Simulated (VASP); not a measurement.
# NaTlTe2 (P-4m2) in VASP: a series of runs, part 2 of 2

VASP 6.6.1. The steps go on from the part before.

## (4) Single point, PBE, collinear spin, zero start

INCAR

```
SYSTEM = NaTlTe2
ALGO     = Normal         ! electronic algorithm
EDIFF    = 1E-6           ! SCF threshold, eV
ENCUT    = 500            ! plane-wave cutoff, eV
GGA      = PE             ! functional
GGA_COMPAT= .False.      
ISIF     = 2              ! what is computed and relaxed
ISMEAR   = -1             ! smearing method
ISPIN    = 2              ! spin polarisation
LASPH    = .True.         ! aspherical terms in the spheres
LCHARG   = .False.        ! write CHGCAR
LORBIT   = 11             ! projections on sites
LREAL    = .False.        ! projectors in reciprocal space
LWAVE    = .False.        ! write WAVECAR
MAGMOM   = 0 0 0 0        ! initial moments
NBANDS   = 28             ! bands
NELM     = 200            ! most SCF steps
PREC     = Accurate       ! precision mode
SIGMA    = 0.02           ! smearing width, eV
```

KPOINTS

```
k-points
0
Gamma
  4 4 2
  0 0 0
```

POSCAR

```
NaTlTe2
1.0
    4.6345929514      0.0000000000      0.0000000000
    0.0000000000      4.6345929514      0.0000000000
    0.0000000000      0.0000000000      7.4229362525
Na Te Tl
1 2 1
Direct
    0.0000000000      0.0000000000      0.0000000000
    0.0000000000      0.5000000000      0.2685705902
    0.5000000000      0.0000000000      0.7314294098
    0.5000000000      0.5000000000      0.5000000000
```

Potentials or basis: VASP PAW PBE potentials, release 64 (Na_pv, Te, Tl_d).

The run is started by

```sh
$ cat potpaw_PBE.64/Na_pv/POTCAR potpaw_PBE.64/Te/POTCAR potpaw_PBE.64/Tl_d/POTCAR > POTCAR
$ mpirun -np 1 vasp_std > vasp.out
```

OUTCAR:

```text
SYSTEM = NaTlTe2
   EDIFF = 1E-6
   ENCUT = 500
   GGA = PE
   ISIF = 2
   ISMEAR = -1
   ISPIN = 2
   LASPH = .True.
   LORBIT = 11
   LREAL = .False.
   NELM = 200
   PREC = Accurate

 ion  position               nearest neighbor table
   1  0.000  0.000  0.000-   2 3.06   3 3.06   2 3.06   3 3.06
   2  0.000  0.500  0.269-   4 2.88   4 2.88   1 3.06   1 3.06
   3  0.500  0.000  0.731-   4 2.88   4 2.88   1 3.06   1 3.06
   4  0.500  0.500  0.500-   2 2.88   3 2.88   3 2.88   2 2.88

  LATTYP: Found a simple tetragonal cell.
 ALAT       =     4.6345929514
 C/A-ratio  =     1.6016371514

  Lattice vectors:

 A1 = (   4.6345929514,   0.0000000000,   0.0000000000)
 A2 = (   0.0000000000,   4.6345929514,   0.0000000000)
 A3 = (   0.0000000000,   0.0000000000,   7.4229362525)

Analysis of symmetry for initial positions (statically):
=====================================================================
 Subroutine PRICEL returns:
 Original cell was already a primitive cell.

 Routine SETGRP: Setting up the symmetry group for a
 simple tetragonal supercell.

[... 932 lines left out ...]
  Direction    XX          YY          ZZ          XY          YZ          ZX
  --------------------------------------------------------------------------------------
  -------------------------------------------------------------------------------------
  Total        0.9912711      0.9912711      0.9098773      0.0000000      0.0000000      0.0000000
  in kB        9.9610271      9.9610271      9.1431210      0.0000000      0.0000000      0.0000000
  external PRESSURE =       9.6883918 kB  Pullay stress =       0.0000000 kB

 VOLUME and BASIS-vectors are now :
 -----------------------------------------------------------------------------
  energy-cutoff  :      500.00
  volume of cell :      159.44
      direct lattice vectors                 reciprocal lattice vectors
     4.634592951  0.000000000  0.000000000     0.215768679  0.000000000  0.000000000
     0.000000000  4.634592951  0.000000000     0.000000000  0.215768679  0.000000000
     0.000000000  0.000000000  7.422936253     0.000000000  0.000000000  0.134717579

 POSITION                                       TOTAL-FORCE (eV/Angst)
 -----------------------------------------------------------------------------------
      0.00000      0.00000      0.00000        -0.000000     -0.000000      0.000000
      0.00000      2.31730      1.99358         0.000000      0.000000     -0.130338
      2.31730      0.00000      5.42935         0.000000     -0.000000      0.130338
      2.31730      2.31730      3.71147         0.000000     -0.000000      0.000000
 -----------------------------------------------------------------------------------
    total drift:                                0.000000      0.000000      0.000000

  FREE ENERGIE OF THE ION-ELECTRON SYSTEM (eV)
  ---------------------------------------------------
  free  energy   TOTEN  =       -11.2724023632 eV

  energy  without entropy=      -11.2695650839  energy(sigma->0) =      -11.27098372

 total charge

# of ion       s       p       d       tot
------------------------------------------
    1        0.066   5.982   0.000   6.048
    2        1.365   2.026   0.011   3.402
    3        1.365   2.026   0.011   3.402
    4        1.003   0.526   9.680  11.209
--------------------------------------------------
tot          3.798  10.561   9.703  24.062

 magnetization (x)

# of ion       s       p       d       tot
------------------------------------------
    1        0.000  -0.000   0.000  -0.000
    2       -0.000  -0.000   0.000  -0.000
    3       -0.000  -0.000   0.000  -0.000
    4        0.000   0.000  -0.000   0.000
--------------------------------------------------
tot         -0.000  -0.000   0.000  -0.000
```

OSZICAR:

```text
N       E                     dE             d eps       ncg     rms          rms(c)
DAV:   1     0.190382477332E+03    0.19038E+03   -0.13524E+04  1368   0.956E+02
DAV:   2     0.146860171200E+01   -0.18891E+03   -0.17751E+03  1464   0.230E+02
DAV:   3    -0.113134843710E+02   -0.12782E+02   -0.12602E+02  1652   0.610E+01
DAV:   4    -0.116228982218E+02   -0.30941E+00   -0.30908E+00  1680   0.981E+00
DAV:   5    -0.116306525000E+02   -0.77543E-02   -0.77539E-02  1708   0.152E+00    0.659E+00
DAV:   6    -0.112954967042E+02    0.33516E+00   -0.31910E-01  1472   0.484E+00    0.465E+00
DAV:   7    -0.112716085615E+02    0.23888E-01   -0.36579E-01  1548   0.318E+00    0.150E+00
DAV:   8    -0.112699662144E+02    0.16423E-02   -0.53762E-02  1468   0.169E+00    0.562E-01
DAV:   9    -0.112708893653E+02   -0.92315E-03   -0.44830E-03  1544   0.503E-01    0.250E-01
DAV:  10    -0.112718933921E+02   -0.10040E-02   -0.96274E-04  1476   0.138E-01    0.125E-01
DAV:  11    -0.112722231968E+02   -0.32980E-03   -0.25453E-04  1548   0.980E-02    0.348E-02
DAV:  12    -0.112723686208E+02   -0.14542E-03   -0.14057E-04  1476   0.483E-02    0.311E-02
DAV:  13    -0.112723861697E+02   -0.17549E-04   -0.24050E-05  1572   0.277E-02    0.864E-03
DAV:  14    -0.112724017608E+02   -0.15591E-04   -0.20103E-05  1484   0.164E-02    0.385E-03
DAV:  15    -0.112724023632E+02   -0.60237E-06   -0.60273E-07  1368   0.362E-03
   1 F= -.11272402E+02 E0= -.11270984E+02  d E =-.283728E-02  mag=    -0.0000
```

Wall time 3.6 min (1 thread of Intel Xeon 8481C, shared host); peak memory 0.34 GiB.

What came out:

```yaml
Free_energy: -11.2724 eV
Pressure: 1.0 GPa
Largest_force: 0.130 eV/Å
Band_gap_on_the_k_mesh: 0.06 eV
Net_moment: 0.00 μB per cell
Valence_electrons_inside_the_program's_atomic_spheres: Na 6.05; Te 3.40; Tl 11.21
```

Forces in eV/Å, atoms in the order of the input:
```
Na   0.000  0.000  0.000
Te   0.000  0.000 -0.130
Te   0.000  0.000  0.130
Tl   0.000  0.000  0.000
```

Stress tensor (GPa, compression positive):
```
1.00 0.00 0.00
0.00 1.00 0.00
0.00 0.00 0.91
```

Caveat: the k points lie up to 0.42 Å⁻¹ apart; spin-orbit coupling is left out, which moves the levels of the heavy elements. A k mesh can miss the band edges.

## (5) The runs side by side

```tsv
spin	smearing	gap on the mesh (eV)	pressure (GPa)	largest force (eV/Å)
off	methfessel-paxton 0.05 eV	0.05	0.9	0.13
off	methfessel-paxton 0.5 eV	0.07	1.0	0.14
collinear, zero start	fermi-dirac 0.02 eV	0.06	1.0	0.13
```

Alike in all rows: task single point; level PBE; potentials or basis VASP PAW PBE potentials, release 64 (Na_pv, Te, Tl_d); cell as given; k mesh 4 × 4 × 2; cutoff (eV) 500.

Caveats: all runs use coarse meshes; spin-orbit coupling is left out, which moves the levels of the heavy elements; the smearing spreads over this small gap (at least some runs).

Absolute energies hang on the potentials; compare differences alone.
